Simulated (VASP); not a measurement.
# CsPbCl3 (Pm-3m) in VASP: notebook

The runs below take CsPbCl3 through single point, relaxation of cell and atoms, with PBEsol.

Program: VASP 6.6.1. These are calculated values, not measurements. Logs are shortened: lines on timing, memory, paths and dates and some standing lists are left out, and cuts for length are marked.

### Step 1. The cell of the first run

It takes space group Pm-3m (No. 221, cubic). The conventional cell has a = 5.619 Å, b = 5.619 Å, c = 5.619 Å, α = 90.00°, β = 90.00°, γ = 90.00°. Within 5.2 Å of Cs (site symmetry m-3m) lie 12 Cl at 3.97 Å and 8 Pb at 4.87 Å. Pb (site symmetry m-3m) has 6 Cl at 2.81 Å within 3.7 Å. Cl (site symmetry 4/mmm) has 2 Pb at 2.81 Å within 3.7 Å.

### Step 2. Single point, PBEsol

Contents of INCAR:

```
SYSTEM = CsPbCl3
PREC = Accurate
ENCUT = 520
EDIFF = 1E-7
ISMEAR = 0
SIGMA = 0.01
LREAL = .False.
LASPH = .True.
NELM = 100
ALGO = Normal
ISIF = 2
LWAVE = .False.
LCHARG = .True.
GGA = PS
LELF = .True.
LVHAR = .True.
NBANDS = 30
```

Contents of KPOINTS:

```
regular mesh
0
Gamma
  6 6 6
  0 0 0
```

Contents of POSCAR:

```
CsPbCl3
1.0
    5.6186547524      0.0000000000      0.0000000000
    0.0000000000      5.6186547524      0.0000000000
    0.0000000000      0.0000000000      5.6186547524
Cs Pb Cl
1 1 3
Direct
    0.5000000000      0.5000000000      0.5000000000
    0.0000000000      0.0000000000      0.0000000000
    0.5000000000      0.0000000000      0.0000000000
    0.0000000000      0.5000000000      0.0000000000
    0.0000000000      0.0000000000      0.5000000000
```

Potentials or basis: VASP PAW PBE potentials, release 64 (Cs_sv, Pb_d, Cl).

Run with:

```bash
cat potpaw_PBE.64/Cs_sv/POTCAR potpaw_PBE.64/Pb_d/POTCAR potpaw_PBE.64/Cl/POTCAR > POTCAR
mpirun -np 1 vasp_std > vasp.out
```

OUTCAR:

```text
SYSTEM = CsPbCl3
   PREC = Accurate
   ENCUT = 520
   EDIFF = 1E-7
   ISMEAR = 0
   LREAL = .False.
   LASPH = .True.
   NELM = 100
   ISIF = 2
   GGA = PS

 ion  position               nearest neighbor table
   1  0.500  0.500  0.500-
   2  0.000  0.000  0.000-   3 2.81   4 2.81   5 2.81   5 2.81   4 2.81   3 2.81
   3  0.500  0.000  0.000-   2 2.81   2 2.81
   4  0.000  0.500  0.000-   2 2.81   2 2.81
   5  0.000  0.000  0.500-   2 2.81   2 2.81

  LATTYP: Found a simple cubic cell.
 ALAT       =     5.6186547524

  Lattice vectors:

 A1 = (   5.6186547524,   0.0000000000,   0.0000000000)
 A2 = (   0.0000000000,   5.6186547524,   0.0000000000)
 A3 = (   0.0000000000,   0.0000000000,   5.6186547524)

Analysis of symmetry for initial positions (statically):
=====================================================================
 Subroutine PRICEL returns:
 Original cell was already a primitive cell.

 Routine SETGRP: Setting up the symmetry group for a
 simple cubic supercell.

 Subroutine GETGRP returns: Found 48 space group operations
 (whereof 48 operations were pure point group operations)
 out of a pool of 48 trial point group operations.

The static configuration has the point symmetry O_h .

Analysis of symmetry for dynamics (positions and initial velocities):
=====================================================================
 Subroutine PRICEL returns:
 Original cell was already a primitive cell.

 Routine SETGRP: Setting up the symmetry group for a
 simple cubic supercell.

 Subroutine GETGRP returns: Found 48 space group operations
 (whereof 48 operations were pure point group operations)
 out of a pool of 48 trial point group operations.

The dynamic configuration has the point symmetry O_h .

 Subroutine INISYM returns: Found 48 space group operations
 (whereof 48 operations are pure point group operations),
 and found     1 'primitive' translations

----------------------------------------------------------------------------------------

                                     Primitive cell

  volume of cell :     177.3769

  direct lattice vectors                    reciprocal lattice vectors
     5.618654752  0.000000000  0.000000000     0.177978545  0.000000000  0.000000000
     0.000000000  5.618654752  0.000000000     0.000000000  0.177978545  0.000000000
[... 86 lines left out ...]
   EDIFF  = 0.1E-06   stopping-criterion for ELM
   LREAL  =      F    real-space projection
   EDIFFG = 0.1E-05   stopping-criterion for IOM
   NSW    =      0    number of steps for IOM
   IBRION =     -1    ionic relax: 0-MD 1-quasi-New 2-CG
   NFREE  =      0    steps in history (QN), initial steepest desc. (CG)
   ISIF   =      2    stress and relaxation
   ISYM   =      2    0-nonsym 1-usesym 2-fastsym
   POTIM  = 0.5000    time-step for ionic-motion
   TEBEG  =    0.0;   TEEND  =   0.0 temperature during run
   PSTRESS=    0.0 pullay stress
   NELECT =      44.0000    total number of electrons
   NUPDOWN=      -1.0000    fix difference up-down
   EMIN   =  10.00;   EMAX   =-10.00  energy-range for DOS
   EFERMI =   0.00;   METHOD = LEGACY
   ISMEAR =     0;   SIGMA  =   0.01  broadening in eV -4-tet -1-fermi 0-gaus
   EFERMI_NEDOS =   21; number of points for ismear=-14 and -15
   IALGO  =     38    algorithm
   IMIX   =      4    mixing-type and parameters
     AMIX     =   0.40;   BMIX     =  1.00
     AMIX_MAG =   1.60;   BMIX_MAG =  1.00
  volume/ion in A,a.u.               =      35.48       239.40
  Fermi-wavevector in a.u.,A,eV,Ry     =   1.028632  1.943833 14.396105  1.058084
  Thomas-Fermi vector in A             =   2.162638
   LORBIT       =      0    0 simple, 1 ext, 2 COOP (PROOUT), +10 PAW based schemes
   GGA     = PS    functional components
   LHFCALC =     F    Hartree Fock is set to
   AEXX    =    0.0000 exact exchange contribution
   IVDW    =     0    specifies the selected vdW correction
   LEPSILON=     F    determine dielectric tensor
   LRPA    =     F    only Hartree local field effects (RPA)
 non-spin polarized calculation
 Gauss-broadening in eV      SIGMA  =   0.01
  energy-cutoff  :      520.00
  volume of cell :      177.38
 maximum number of plane-waves:      4801
 NGX is ok and might be reduce to    42
   NGX = 21   NGY = 21   NGZ = 21

 number of electron      44.0000009 magnetization

 Free energy of the ion-electron system (eV)
  ---------------------------------------------------
  ext. energy  EPLUGINS =         0.00000000
  ---------------------------------------------------
  free energy    TOTEN  =       -18.38205939 eV

  energy without entropy =      -18.38205939  energy(sigma->0) =      -18.38205939

 E-fermi :   1.7051     XC(G=0):  -7.9765

 val. band max:        1.6197892259   @ k =   0.5000   0.5000   0.5000
 cond. band min:       3.4589503161   @ k =   0.5000   0.5000   0.5000
 fundamental gap:      1.8391610903
 Fermi energy:         1.7050948467

 k-point     1 :       0.0000    0.0000    0.0000
  band No.  band energies     occupation
      1     -19.6880      2.00000
      2     -15.1159      2.00000
      3     -15.1159      2.00000
      4     -14.8715      2.00000
      5     -14.8715      2.00000
      6     -14.8715      2.00000
[... 649 lines left out ...]
     29       7.1639      0.00000
     30       8.4148      0.00000

------------------------ aborting loop because EDIFF is reached ----------------------------------------

  FORCE on cell =-STRESS in cart. coord.  units (eV):
  Direction    XX          YY          ZZ          XY          YZ          ZX
  --------------------------------------------------------------------------------------
  -------------------------------------------------------------------------------------
  Total       -0.0337842     -0.0337842     -0.0337842      0.0000000      0.0000000      0.0000000
  in kB       -0.3051598     -0.3051598     -0.3051598      0.0000000      0.0000000      0.0000000
  external PRESSURE =      -0.3051598 kB  Pullay stress =       0.0000000 kB

 VOLUME and BASIS-vectors are now :
 -----------------------------------------------------------------------------
  energy-cutoff  :      520.00
  volume of cell :      177.38
      direct lattice vectors                 reciprocal lattice vectors
     5.618654752  0.000000000  0.000000000     0.177978545  0.000000000  0.000000000
     0.000000000  5.618654752  0.000000000     0.000000000  0.177978545  0.000000000
     0.000000000  0.000000000  5.618654752     0.000000000  0.000000000  0.177978545

 POSITION                                       TOTAL-FORCE (eV/Angst)
 -----------------------------------------------------------------------------------
      2.80933      2.80933      2.80933         0.000000      0.000000      0.000000
      0.00000      0.00000      0.00000         0.000000      0.000000      0.000000
      2.80933      0.00000      0.00000         0.000000      0.000000      0.000000
      0.00000      2.80933      0.00000         0.000000      0.000000      0.000000
      0.00000      0.00000      2.80933         0.000000      0.000000      0.000000
 -----------------------------------------------------------------------------------
    total drift:                                0.000000      0.000000     -0.000000

  FREE ENERGIE OF THE ION-ELECTRON SYSTEM (eV)
  ---------------------------------------------------
  free  energy   TOTEN  =       -18.3820593938 eV

  energy  without entropy=      -18.3820593938  energy(sigma->0) =      -18.38205939
```

OSZICAR:

```text
N       E                     dE             d eps       ncg     rms          rms(c)
DAV:   1     0.409366161834E+03    0.40937E+03   -0.18775E+04  1200   0.131E+03
DAV:   2     0.297397535333E+02   -0.37963E+03   -0.36313E+03  1400   0.318E+02
DAV:   3    -0.172574714475E+02   -0.46997E+02   -0.46507E+02  1514   0.122E+02
DAV:   4    -0.190292036538E+02   -0.17717E+01   -0.17667E+01  1568   0.298E+01
DAV:   5    -0.190889659187E+02   -0.59762E-01   -0.59742E-01  1558   0.468E+00    0.530E+00
DAV:   6    -0.184072764343E+02    0.68169E+00   -0.12122E+00  1668   0.121E+01    0.332E+00
DAV:   7    -0.183737775592E+02    0.33499E-01   -0.48913E-01  1784   0.414E+00    0.162E+00
DAV:   8    -0.183828001481E+02   -0.90226E-02   -0.68593E-02  1752   0.205E+00    0.256E-01
DAV:   9    -0.183815100876E+02    0.12901E-02   -0.14141E-02  1820   0.962E-01    0.121E-01
DAV:  10    -0.183819911562E+02   -0.48107E-03   -0.15735E-03  1546   0.252E-01    0.409E-02
DAV:  11    -0.183820560153E+02   -0.64859E-04   -0.14601E-04  1550   0.817E-02    0.986E-03
DAV:  12    -0.183820592155E+02   -0.32002E-05   -0.26542E-05  1572   0.591E-02    0.367E-03
DAV:  13    -0.183820593123E+02   -0.96801E-07   -0.22627E-06  1660   0.108E-02    0.212E-03
DAV:  14    -0.183820593938E+02   -0.81474E-07   -0.57404E-07  1438   0.824E-03
   1 F= -.18382059E+02 E0= -.18382059E+02  d E =-.650353E-36
```

It took 42 s on 1 thread of Intel Xeon 6975P-C (Granite Rapids), shared host; peak memory 0.31 GiB.

What came out:

* Free energy: -18.3821 eV
* Pressure: 0.0 GPa
* Band gap on the k mesh: 1.84 eV

Levels at points of the mesh, in eV from the valence-band top:
| k point | band 18 | band 19 | band 20 | band 21 | band 22 | band 23 | band 24 | band 25 | band 26 | band 27 |
| --- | --- | --- | --- | --- | --- | --- | --- | --- | --- | --- |
| (0.00, 0.00, 0.00) | -2.58 | -2.58 | -2.48 | -2.48 | -2.48 | 3.24 | 4.26 | 4.26 | 5.15 | 5.15 |
| (0.50, 0.00, 0.00) | -2.69 | -2.69 | -2.59 | -2.59 | -1.67 | 2.94 | 4.63 | 5.17 | 5.26 | 5.26 |
| (0.50, 0.50, 0.00) | -2.77 | -2.77 | -2.71 | -2.16 | -0.81 | 2.43 | 2.43 | 4.86 | 5.35 | 5.70 |
| (0.50, 0.50, 0.50) | -2.70 | -2.15 | -2.15 | -2.15 | 0.00 | 1.84 | 1.84 | 1.84 | 5.03 | 5.54 |

Caveat: the PAW data sets were made with another functional, which shifts forces and pressure a little; spin-orbit coupling is left out, which moves the levels of the heavy elements.

### Step 3. Relaxation of cell and atoms, PBEsol

This run uses another cell than the first one, of 35.22 Å³/atom.

Contents of INCAR:

```
SYSTEM = CsPbCl3
PREC = Accurate
ENCUT = 600
EDIFF = 1E-7
ISMEAR = 0
SIGMA = 0.01
LREAL = .False.
LASPH = .True.
NELM = 100
ALGO = Normal
ISIF = 3
LWAVE = .False.
LCHARG = .False.
GGA = PS
IBRION = 2
NSW = 80
EDIFFG = -0.005
```

Contents of KPOINTS:

```
Automatic mesh
0
Gamma
  6 6 6
  0 0 0
```

POSCAR, as its differences from that of step 2:

```diff
@@ -2,5 +2,5 @@
 1.0
-    5.6186547524      0.0000000000      0.0000000000
-    0.0000000000      5.6186547524      0.0000000000
-    0.0000000000      0.0000000000      5.6186547524
+    5.6050000000      0.0000000000      0.0000000000
+    0.0000000000      5.6050000000      0.0000000000
+    0.0000000000      0.0000000000      5.6050000000
 Cs Pb Cl
```

Potentials or basis: VASP PAW PBE potentials, release 64 (Cs_sv, Pb_d, Cl).

Run with:

```bash
cat potpaw_PBE.64/Cs_sv/POTCAR potpaw_PBE.64/Pb_d/POTCAR potpaw_PBE.64/Cl/POTCAR > POTCAR
mpirun -np 1 vasp_std > vasp.out
```

OUTCAR:

```text
SYSTEM = CsPbCl3
   PREC = Accurate
   ENCUT = 600
   EDIFF = 1E-7
   ISMEAR = 0
   LREAL = .False.
   LASPH = .True.
   NELM = 100
   ISIF = 3
   GGA = PS
   IBRION = 2
   NSW = 80
   EDIFFG = -0.005

 ion  position               nearest neighbor table
   1  0.500  0.500  0.500-
   2  0.000  0.000  0.000-   3 2.80   4 2.80   5 2.80   5 2.80   4 2.80   3 2.80
   3  0.500  0.000  0.000-   2 2.80   2 2.80
   4  0.000  0.500  0.000-   2 2.80   2 2.80
   5  0.000  0.000  0.500-   2 2.80   2 2.80

  LATTYP: Found a simple cubic cell.
 ALAT       =     5.6050000000

  Lattice vectors:

 A1 = (   5.6050000000,   0.0000000000,   0.0000000000)
 A2 = (   0.0000000000,   5.6050000000,   0.0000000000)
[... 184 lines left out ...]
  Direction    XX          YY          ZZ          XY          YZ          ZX
  --------------------------------------------------------------------------------------
  -------------------------------------------------------------------------------------
  Total        0.2110140      0.2110140      0.2110140      0.0000000      0.0000000     -0.0000000
  in kB        1.9199726      1.9199726      1.9199726      0.0000000      0.0000000     -0.0000000
  external PRESSURE =       1.9199726 kB  Pullay stress =       0.0000000 kB
[... 65 lines left out ...]
--------------------------------------- Ionic step        3  -------------------------------------------

 number of electron      43.9999993 magnetization

 Free energy of the ion-electron system (eV)
  ---------------------------------------------------
  ext. energy  EPLUGINS =         0.00000000
  ---------------------------------------------------
  free energy    TOTEN  =       -18.38275079 eV

  energy without entropy =      -18.38275079  energy(sigma->0) =      -18.38275079

 E-fermi :   1.7470     XC(G=0):  -7.9771

 val. band max:        1.6211978889   @ k =   0.5000   0.5000   0.5000
 cond. band min:       3.4599635050   @ k =   0.5000   0.5000   0.5000
 fundamental gap:      1.8387656161
 Fermi energy:         1.7469885886

 k-point     1 :       0.0000    0.0000    0.0000
  band No.  band energies     occupation
      1     -19.6873      2.00000
      2     -15.1149      2.00000
      3     -15.1149      2.00000
      4     -14.8704      2.00000
      5     -14.8704      2.00000
      6     -14.8704      2.00000
[... 601 lines left out ...]
  FREE ENERGIE OF THE ION-ELECTRON SYSTEM (eV)
  ---------------------------------------------------
  free  energy   TOTEN  =       -18.3827507935 eV

  energy  without entropy=      -18.3827507935  energy(sigma->0) =      -18.38275079

 reached required accuracy - stopping structural energy minimisation
```

OSZICAR:

```text
N       E                     dE             d eps       ncg     rms          rms(c)
DAV:   1     0.444652622271E+03    0.44465E+03   -0.20422E+04  1040   0.169E+03
DAV:   2     0.373774476948E+02   -0.40728E+03   -0.39621E+03  1292   0.374E+02
DAV:   3    -0.166454817092E+02   -0.54023E+02   -0.52627E+02  1290   0.144E+02
DAV:   4    -0.190044104442E+02   -0.23589E+01   -0.23538E+01  1368   0.366E+01
[... 23 lines left out ...]
DAV:   3    -0.183827566582E+02    0.54469E-04   -0.20534E-04  1354   0.151E-01    0.176E-02
DAV:   4    -0.183827532703E+02    0.33879E-05   -0.72924E-06  1598   0.235E-02    0.944E-03
DAV:   5    -0.183827513667E+02    0.19037E-05   -0.13996E-06  1222   0.121E-02    0.256E-03
DAV:   6    -0.183827508217E+02    0.54494E-06   -0.13904E-07   820   0.323E-03    0.376E-04
DAV:   7    -0.183827507935E+02    0.28249E-07   -0.27155E-08   650   0.186E-03
   3 F= -.18382751E+02 E0= -.18382751E+02  d E =-.791180E-03
```

Run time: 96 s. Hardware: 1 thread of Intel Xeon 6975P-C (Granite Rapids), shared host; peak memory 0.41 GiB.

Results:

```
Free energy                           : -18.3828 eV
Relaxed volume                        : 35.47 Å³/atom
Relaxed cell                          : a = 5.618 Å, b = 5.618 Å, c = 5.618 Å, α = 90.00°, β = 90.00°, γ = 90.00°
Space group after relaxing (to 0.1 Å) : Pm-3m (No. 221)
Energy gained by relaxing             : 0.2 meV/atom
Ionic steps                           : 3
Pressure after relaxing               : 0.0 GPa
Band gap on the k mesh                : 1.84 eV
```

The path:
| step | energy change (eV) | largest force (eV/Å) | pressure (GPa) | volume (Å³) |
| --- | --- | --- | --- | --- |
| 1 | 0.0000 | 0.0000 | 0.19 | 176.09 |
| 2 | -0.0008 | 0.0000 | 0.03 | 177.16 |
| 3 | -0.0008 | 0.0000 | 0.01 | 177.35 |

Final structure:
```xyz
5
Lattice="5.6184 0.0000 0.0000 0.0000 5.6184 0.0000 0.0000 0.0000 5.6184" Properties=species:S:1:pos:R:3 pbc="T T T"
Cs    2.8092    2.8092    2.8092
Pb    0.0000    0.0000    0.0000
Cl    2.8092    0.0000    0.0000
Cl    0.0000    2.8092    0.0000
Cl    0.0000    0.0000    2.8092
```

Caveat: the PAW data sets were made with another functional, which shifts forces and pressure a little; spin-orbit coupling is left out, which moves the levels of the heavy elements.
